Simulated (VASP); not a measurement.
Write the native input for VASP 6.6.1 that does the following.

```
Task                   : single point
Functional             : PBE
Potentials or basis    : VASP PAW PBE potentials, release 64 (C, Si)
Cutoff                 : 600 eV
k mesh                 : 6 × 6 × 6
Occupations            : gaussian, width 0.01 eV
Spin                   : no spin polarisation
Dipole correction      : no
Further INCAR settings : ALGO = Normal; EDIFF = 1e-06; NBANDS = 16
```

The structure of SiC3 lies in POSCAR:

```
SiC3
1.0
    1.4154339597      0.8172011777      4.6700734294
   -1.4154339597      0.8172011777      4.6700734294
    0.0000000000     -1.6344023553      4.6700734294
C Si
3 1
Direct
    1.0082378924      0.0082378924      0.0082378924
    0.4889604674      0.4889604674      0.4889604674
    0.3791724034      0.3791724034      0.3791724034
    0.8736292368      0.8736292368      0.8736292368
```

These files were run (other wordings do the same):

INCAR

```
SYSTEM = SiC3
ALGO = Normal
EDIFF = 1E-6
ENCUT = 600
GGA = PE
GGA_COMPAT = .False.
ISIF = 2
ISMEAR = 0
LASPH = .True.
LCHARG = .True.
LELF = .True.
LREAL = .False.
LVHAR = .True.
LWAVE = .False.
NBANDS = 16
NELM = 120
PREC = Accurate
SIGMA = 0.01
```

KPOINTS

```
k-points
0
Gamma
  6 6 6
  0 0 0
```

Potentials or basis: VASP PAW PBE potentials, release 64 (C, Si).

Run with:

```sh
$ cat potpaw_PBE.64/C/POTCAR potpaw_PBE.64/Si/POTCAR > POTCAR
$ mpirun -np 1 vasp_std > vasp.out
```

It gave:

```json
{"Pressure": "3.2 GPa", "Largest force": "0.298 eV/Å", "Band gap on the k mesh": "1.58 eV (least direct gap 3.20 eV)"}
```

Caveat: the k points lie up to 0.43 Å⁻¹ apart.

Wall time 82 s on 1 thread of AMD EPYC 7R13, with other jobs on the host, peak memory 0.23 GiB.
